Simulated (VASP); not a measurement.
# Pr2F (P6/mmm) in VASP: a series of runs, part 2 of 3

VASP 6.6.1. Earlier steps stand in the parts before.

### 3 Single point, PBE

This run uses another cell than the first one, of 30.83 Å³/atom.

INCAR reads:

```
SYSTEM = Pr2F
PREC     = Accurate       ! precision mode
ENCUT    = 600            ! plane-wave cutoff, eV
EDIFF    = 1E-6           ! SCF threshold, eV
ISMEAR   = 0              ! smearing method
SIGMA    = 0.1            ! smearing width, eV
LREAL    = .FALSE.        ! projectors in reciprocal space
LASPH    = .TRUE.         ! aspherical terms in the spheres
NELM     = 200            ! most SCF steps
ALGO     = Normal         ! electronic algorithm
ISIF     = 2              ! what is computed and relaxed
LWAVE    = .FALSE.        ! write WAVECAR
LCHARG   = .TRUE.         ! write CHGCAR
GGA      = PE             ! functional
LELF     = .TRUE.         ! ELF
LVHAR    = .TRUE.       
NBANDS   = 22             ! bands
GGA_COMPAT= .FALSE.      
LMAXMIX  = 6              ! l up to which the mixer works
```

KPOINTS reads:

```
regular mesh
0
G
  6 6 4
  0 0 0
```

POSCAR reads:

```
Pr2F
1.0
    3.6351673634     -0.0000000031      0.0000000000
   -1.8175836790      3.1481472853      0.0000000000
    0.0000000000      0.0000000000      8.0813030556
Pr F
2 1
Direct
    0.0000000000      0.0000000000      0.7829958248
    0.0000000000      0.0000000000      0.2170041752
    0.0000000000      0.0000000000      0.5000000000
```

Potentials or basis: VASP PAW PBE potentials, release 64 (Pr_3, F), 4f in core.

Command:

```console
cat potpaw_PBE.64/Pr_3/POTCAR potpaw_PBE.64/F/POTCAR > POTCAR
mpirun -np 1 vasp_std > vasp.out
```

OUTCAR:

```text
SYSTEM = Pr2F
   PREC = Accurate
   ENCUT = 600
   EDIFF = 1E-6
   ISMEAR = 0
   LREAL = .FALSE.
   LASPH = .TRUE.
   NELM = 200
   ISIF = 2
   GGA = PE

 ion  position               nearest neighbor table
   1  0.000  0.000  0.783-   3 2.29   2 3.51
   2  0.000  0.000  0.217-   3 2.29   1 3.51
   3  0.000  0.000  0.500-   1 2.29   2 2.29

  LATTYP: Found a hexagonal cell.
 ALAT       =     3.6351673634
 C/A-ratio  =     2.2230896814

  Lattice vectors:

 A1 = (   3.6351673634,  -0.0000000031,   0.0000000000)
 A2 = (  -1.8175836790,   3.1481472853,   0.0000000000)
 A3 = (   0.0000000000,   0.0000000000,   8.0813030556)

Analysis of symmetry for initial positions (statically):
=====================================================================
 Subroutine PRICEL returns:
 Original cell was already a primitive cell.

 Routine SETGRP: Setting up the symmetry group for a
 hexagonal supercell.

 Subroutine GETGRP returns: Found 24 space group operations
 (whereof 24 operations were pure point group operations)
 out of a pool of 24 trial point group operations.

The static configuration has the point symmetry D_6h.

Analysis of symmetry for dynamics (positions and initial velocities):
=====================================================================
 Subroutine PRICEL returns:
 Original cell was already a primitive cell.

 Routine SETGRP: Setting up the symmetry group for a
 hexagonal supercell.

 Subroutine GETGRP returns: Found 24 space group operations
 (whereof 24 operations were pure point group operations)
 out of a pool of 24 trial point group operations.

The dynamic configuration has the point symmetry D_6h.

 Subroutine INISYM returns: Found 24 space group operations
 (whereof 24 operations are pure point group operations),
 and found     1 'primitive' translations

----------------------------------------------------------------------------------------

                                     Primitive cell

  volume of cell :      92.4828

  direct lattice vectors                    reciprocal lattice vectors
     3.635167363 -0.000000003  0.000000000     0.275090498  0.158823573  0.000000000
    -1.817583679  3.148147285  0.000000000     0.000000000  0.317647146  0.000000000
     0.000000000  0.000000000  8.081303056     0.000000000  0.000000000  0.123742420

  length of vectors
     3.635167363  3.635167363  8.081303056     0.317647146  0.317647146  0.123742420

  position of ions in fractional coordinates (direct lattice)
     0.000000000  0.000000000  0.782995825
     0.000000000  0.000000000  0.217004175
     0.000000000  0.000000000  0.500000000

  ion indices of the primitive-cell ions
   primitive index   ion index
                 1           1
                 2           2
                 3           3

----------------------------------------------------------------------------------------

 KPOINTS: regular mesh

Automatic generation of k-mesh.
 Grid dimensions read from file:
 generate k-points for:    6    6    4

 Generating k-lattice:

  Cartesian coordinates                     Fractional coordinates (reciprocal lattice)
     0.045848416  0.026470595  0.000000000     0.166666667  0.000000000  0.000000000
     0.000000000  0.052941191  0.000000000     0.000000000  0.166666667  0.000000000
     0.000000000  0.000000000  0.030935605     0.000000000  0.000000000  0.250000000

  Length of vectors
     0.052941191  0.052941191  0.030935605

  Shift w.r.t. Gamma in fractional coordinates (k-lattice)
     0.000000000  0.000000000  0.000000000

 Subroutine IBZKPT returns following result:
 ===========================================

 Found     21 irreducible k-points:

 Following reciprocal coordinates:
            Coordinates               Weight
  0.000000  0.000000  0.000000      1.000000
  0.166667 -0.000000  0.000000      6.000000
  0.333333  0.000000  0.000000      6.000000
  0.500000  0.000000  0.000000      3.000000
  0.166667  0.166667  0.000000      6.000000
  0.333333  0.166667  0.000000     12.000000
[... 13 lines left out ...]
  0.333333  0.166667  0.500000     12.000000
  0.333333  0.333333  0.500000      2.000000
   k-points           NKPTS =     21   k-points in BZ     NKDIM =     21   number of bands    NBANDS=     22
   number of dos      NEDOS =    301   number of ions     NIONS =      3
   total plane-waves  NPLWV =  63000
   dimension x,y,z NGX =    30 NGY =   30 NGZ =   70
   dimension x,y,z NGXF=    60 NGYF=   60 NGZF=  140
   ions per type =               2   1
   NGX,Y,Z   is equivalent  to a cutoff of  13.72, 13.72, 14.40 a.u.
   NGXF,Y,Z  is equivalent  to a cutoff of  27.44, 27.44, 28.80 a.u.
 SYSTEM =  Pr2F
   PREC   = accura    normal or accurate (medium, high low for compatibility)
   ISTART =      0    job   : 0-new  1-cont  2-samecut
   ICHARG =      2    charge: 1-file 2-atom 10-const
   ISPIN  =      1    spin polarized calculation?
   LNONCOLLINEAR =      F non collinear calculations
   LSORBIT =      F    spin-orbit coupling
   LASPH  =      T    aspherical Exc in radial PAW
   ENCUT  =  600.0 eV  44.10 Ry    6.64 a.u.   7.26  7.26 16.14*2*pi/ulx,y,z
   NELM   =    200;   NELMIN=  2; NELMDL= -5     # of ELM steps
   EDIFF  = 0.1E-05   stopping-criterion for ELM
   LREAL  =      F    real-space projection
   EDIFFG = 0.1E-04   stopping-criterion for IOM
   NSW    =      0    number of steps for IOM
   IBRION =     -1    ionic relax: 0-MD 1-quasi-New 2-CG
   NFREE  =      0    steps in history (QN), initial steepest desc. (CG)
   ISIF   =      2    stress and relaxation
   ISYM   =      2    0-nonsym 1-usesym 2-fastsym
   POTIM  = 0.5000    time-step for ionic-motion
   TEBEG  =    0.0;   TEEND  =   0.0 temperature during run
   PSTRESS=    0.0 pullay stress
   NELECT =      29.0000    total number of electrons
   NUPDOWN=      -1.0000    fix difference up-down
   EMIN   =  10.00;   EMAX   =-10.00  energy-range for DOS
   EFERMI =   0.00;   METHOD = LEGACY
   ISMEAR =     0;   SIGMA  =   0.10  broadening in eV -4-tet -1-fermi 0-gaus
   EFERMI_NEDOS =   21; number of points for ismear=-14 and -15
   IALGO  =     38    algorithm
   IMIX   =      4    mixing-type and parameters
     AMIX     =   0.40;   BMIX     =  1.00
     AMIX_MAG =   1.60;   BMIX_MAG =  1.00
  volume/ion in A,a.u.               =      30.83       208.03
  Fermi-wavevector in a.u.,A,eV,Ry     =   1.112211  2.101774 16.830590  1.237013
  Thomas-Fermi vector in A             =   2.248783
   LORBIT       =      0    0 simple, 1 ext, 2 COOP (PROOUT), +10 PAW based schemes
   GGA     = PE    functional components
   LHFCALC =     F    Hartree Fock is set to
   AEXX    =    0.0000 exact exchange contribution
   IVDW    =     0    specifies the selected vdW correction
   LEPSILON=     F    determine dielectric tensor
   LRPA    =     F    only Hartree local field effects (RPA)
 non-spin polarized calculation
 Gauss-broadening in eV      SIGMA  =   0.10
  energy-cutoff  :      600.00
  volume of cell :       92.48
 maximum number of plane-waves:      3111
 NGX is ok and might be reduce to    30
   NGX = 15   NGY = 15   NGZ = 33

 number of electron      28.9999997 magnetization

 Free energy of the ion-electron system (eV)
  ---------------------------------------------------
  ext. energy  EPLUGINS =         0.00000000
  ---------------------------------------------------
  free energy    TOTEN  =       -15.41790825 eV

  energy without entropy =      -15.40508117  energy(sigma->0) =      -15.41149471

 E-fermi :   2.7645     XC(G=0):  -8.9030

 val. band max:        2.7491925064   @ k =   0.3333   0.3333   0.0000
 cond. band min:       2.8279947003   @ k =   0.0000   0.0000   0.0000
 fundamental gap:      0.0788021939
 Fermi energy:         2.7645032882

 k-point     1 :       0.0000    0.0000    0.0000
  band No.  band energies     occupation
      1     -33.9620      2.00000
      2     -33.9069      2.00000
      3     -22.3938      2.00000
      4     -16.0016      2.00000
      5     -15.8262      2.00000
      6     -15.3465      2.00000
[... 14 lines left out ...]
     21       6.5119      0.00000
     22       6.5119      0.00000
[... 477 lines left out ...]
  band No.  band energies     occupation
      1     -33.8251      2.00000
      2     -33.7960      2.00000
      3     -22.3286      2.00000
      4     -16.2629      2.00000
      5     -16.0278      2.00000
      6     -16.0278      2.00000
[... 14 lines left out ...]
     21       5.5091      0.00000
     22       8.1835      0.00000

------------------------ aborting loop because EDIFF is reached ----------------------------------------

  FORCE on cell =-STRESS in cart. coord.  units (eV):
  Direction    XX          YY          ZZ          XY          YZ          ZX
  --------------------------------------------------------------------------------------
  -------------------------------------------------------------------------------------
  Total       -0.0842400     -0.0842400     -0.0680791     -0.0000000      0.0000000     -0.0000000
  in kB       -1.4593782     -1.4593782     -1.1794061     -0.0000000      0.0000000     -0.0000000
  external PRESSURE =      -1.3660542 kB  Pullay stress =       0.0000000 kB

 VOLUME and BASIS-vectors are now :
 -----------------------------------------------------------------------------
  energy-cutoff  :      600.00
  volume of cell :       92.48
      direct lattice vectors                 reciprocal lattice vectors
     3.635167363 -0.000000003  0.000000000     0.275090498  0.158823573  0.000000000
    -1.817583679  3.148147285  0.000000000     0.000000000  0.317647146  0.000000000
     0.000000000  0.000000000  8.081303056     0.000000000  0.000000000  0.123742420

 POSITION                                       TOTAL-FORCE (eV/Angst)
 -----------------------------------------------------------------------------------
      0.00000      0.00000      6.32763        -0.000000      0.000000      0.010283
      0.00000      0.00000      1.75368         0.000000     -0.000000     -0.010283
      0.00000      0.00000      4.04065         0.000000      0.000000      0.000000
 -----------------------------------------------------------------------------------
    total drift:                                0.000000      0.000000      0.000000

  FREE ENERGIE OF THE ION-ELECTRON SYSTEM (eV)
  ---------------------------------------------------
  free  energy   TOTEN  =       -15.4179082523 eV

  energy  without entropy=      -15.4050811687  energy(sigma->0) =      -15.41149471
```

Run time: 50 s. Hardware: 1 thread of Intel Xeon Platinum 8488C (Sapphire Rapids), shared host; peak memory 0.25 GiB.

What came out:

```yaml
Free_energy: -15.4179 eV
Pressure: -0.1 GPa
Largest_force: 0.010 eV/Å
Band_gap_on_the_k_mesh: zero (an odd number of electrons rules out a gap without spin polarisation)
```

Forces on the atoms (eV/Å):
```
Pr   0.000  0.000  0.010
Pr   0.000  0.000 -0.010
F    0.000  0.000  0.000
```

Levels at points of the mesh, in eV from the Fermi level:
```
           k point  band 12  band 13  band 14  band 15  band 16  band 17
(0.00, 0.00, 0.00)    -5.92    -2.96    -1.82     0.06     1.52     1.52
(0.50, 0.00, 0.00)    -6.05    -1.50    -0.92    -0.69     1.20     1.58
(0.00, 0.00, 0.50)    -5.92    -2.75    -2.13     0.66     1.56     1.56
(0.50, 0.00, 0.50)    -6.04    -1.41    -1.04    -0.98     1.54     2.40
```

Caveat: spin-orbit coupling is left out, which moves the levels of the heavy elements; the 4f electrons are frozen in the core, so they carry no moment and show no levels; the run has no spin polarisation.

### 4 Relaxation of cell and atoms, PBE

INCAR reads:

```
ALGO = Normal
EDIFF = 1E-7
EDIFFG = -0.04
ENCUT = 600
GGA = PE
GGA_COMPAT = False
IBRION = 2
ISIF = 3
ISMEAR = 0
LASPH = True
LCHARG = False
LMAXMIX = 6
LREAL = False
LWAVE = False
NELM = 200
NELMIN = 4
NSW = 90
PREC = Accurate
SIGMA = 0.1
```

KPOINTS reads:

```
k-points
0
Gamma
  6 6 4
```

POSCAR reads:

```
Pr2F
1.0
    3.3555371300      0.0000000000      0.0000000000
   -1.6777685600      2.9059803900      0.0000000000
    0.0000000000      0.0000000000      6.9516222300
Pr F
2 1
Direct
    0.0000000000      0.0000000000      0.7565577200
    0.0000000000      0.0000000000      0.2434422800
    0.0000000000      0.0000000000      0.5000000000
```

Command:

```console
cat potpaw_PBE.64/Pr_3/POTCAR potpaw_PBE.64/F/POTCAR > POTCAR
mpirun -np 1 vasp_std > vasp.out
```

It took 6.9 min on 1 thread of Intel Xeon Platinum 8488C (Sapphire Rapids), shared host; peak memory 0.22 GiB.

It converged, with:

| Item | Value |
| --- | --- |
| Free energy | -15.4012 eV |
| Relaxed volume | 30.34 Å³/atom |
| Relaxed cell | a = 3.617 Å, b = 3.617 Å, c = 8.033 Å, α = 90.00°, β = 90.00°, γ = 120.00° |
| Space group after relaxing (to 0.1 Å) | P6/mmm (No. 191) |
| Pressure after relaxing | 0.0 GPa |
| Largest force after relaxing | 0.024 eV/Å |
| Band gap on the k mesh | zero (an odd number of electrons rules out a gap without spin polarisation) |

Forces in eV/Å, atoms in the order of the input:
```
Pr   0.000  0.000 -0.024
Pr   0.000  0.000  0.024
F    0.000  0.000  0.000
```

Final structure:
```
Pr F
1.0
     3.61745    0.00000    0.00000
    -1.80872    3.13280    0.00000
     0.00000    0.00000    8.03271
Pr F
2 1
Cartesian
  0.0000 0.0000 6.3033
  0.0000 0.0000 1.7294
  0.0000 0.0000 4.0164
```

Levels at points of the mesh, in eV from the Fermi level:
```tsv
k point	band 10	band 11	band 12	band 13	band 14	band 15	band 16	band 17	band 18
(0.00, 0.00, 0.00)	-6.72	-5.92	-5.92	-2.97	-1.82	0.09	1.52	1.52	1.85
(0.50, 0.00, 0.00)	-6.65	-6.61	-6.04	-1.54	-0.94	-0.75	1.21	1.59	2.75
(0.00, 0.00, 0.50)	-6.98	-5.91	-5.91	-2.77	-2.13	0.70	1.56	1.56	1.81
(0.50, 0.00, 0.50)	-6.87	-6.59	-6.04	-1.45	-1.06	-1.05	1.56	2.44	2.44
```

Caveat: the k points lie up to 0.33 Å⁻¹ apart in the final cell, too coarse for converged energies and pressures of a metal; the volume moved by over 15 % at a fixed basis, so the end points are rough; spin-orbit coupling is left out, which moves the levels of the heavy elements; the 4f electrons are frozen in the core, so they carry no moment and show no levels; the run has no spin polarisation. With open d or f shells a metallic result of PBE can be an artefact of self-interaction; +U or a hybrid may open a gap.

### 5 Single point, PBE

This run uses another cell than the first one, of 29.99 Å³/atom.

INCAR reads:

```
PREC = Accurate
ENCUT = 600
EDIFF = 1E-6
ISMEAR = 0
SIGMA = 0.1
LREAL = F
LASPH = T
NELM = 200
ALGO = Normal
ISIF = 2
LWAVE = F
LCHARG = F
GGA = PE
NBANDS = 22
GGA_COMPAT = F
LMAXMIX = 6
```

KPOINTS reads:

```
Automatic mesh
0
Gamma
  12 12 6
```

POSCAR reads:

```
Pr2F
1.0
    3.6038821311      0.0000000000      0.0000000000
   -1.8019410655      3.1210534778      0.0000000000
    0.0000000000      0.0000000000      7.9984819942
Pr F
2 1
Direct
    0.0000000000      0.0000000000      0.7865264974
    0.0000000000      0.0000000000      0.2134735026
    0.0000000000      0.0000000000      0.5000000000
```

Command:

```console
cat potpaw_PBE.64/Pr_3/POTCAR potpaw_PBE.64/F/POTCAR > POTCAR
mpirun -np 1 vasp_std > vasp.out
```

It took 2.4 min on 1 thread of Intel Xeon Platinum 8488C (Sapphire Rapids), shared host; peak memory 0.32 GiB.

The run converged. Its results:

```
Free energy            : -15.4699 eV
Pressure               : 0.0 GPa
Largest force          : 0.017 eV/Å
Band gap on the k mesh : zero (an odd number of electrons rules out a gap without spin polarisation)
```

Forces in eV/Å, atoms in the order of the input:
```
Pr   0.000  0.000  0.017
Pr   0.000  0.000 -0.017
F    0.000  0.000  0.000
```

Levels at points of the mesh, in eV from the Fermi level:
| k point | band 10 | band 11 | band 12 | band 13 | band 14 | band 15 | band 16 | band 17 | band 18 | band 19 |
| --- | --- | --- | --- | --- | --- | --- | --- | --- | --- | --- |
| (0.00, 0.00, 0.00) | -6.71 | -5.90 | -5.90 | -2.98 | -1.82 | 0.14 | 1.51 | 1.51 | 1.86 | 1.86 |
| (0.50, 0.00, 0.00) | -6.64 | -6.62 | -6.03 | -1.58 | -0.95 | -0.78 | 1.21 | 1.62 | 2.74 | 3.02 |
| (0.00, 0.00, 0.50) | -6.99 | -5.90 | -5.90 | -2.77 | -2.12 | 0.76 | 1.55 | 1.55 | 1.81 | 1.81 |
| (0.50, 0.00, 0.50) | -6.87 | -6.59 | -6.03 | -1.49 | -1.09 | -1.08 | 1.57 | 2.43 | 2.49 | 3.25 |

Caveat: spin-orbit coupling is left out, which moves the levels of the heavy elements; the 4f electrons are frozen in the core, so they carry no moment and show no levels; the run has no spin polarisation. With open d or f shells a metallic result of PBE can be an artefact of self-interaction; +U or a hybrid may open a gap.

(Part 2 of 3 ends here.)

The gap in the log of VASP goes by the Fermi energy; the results here count the filled bands.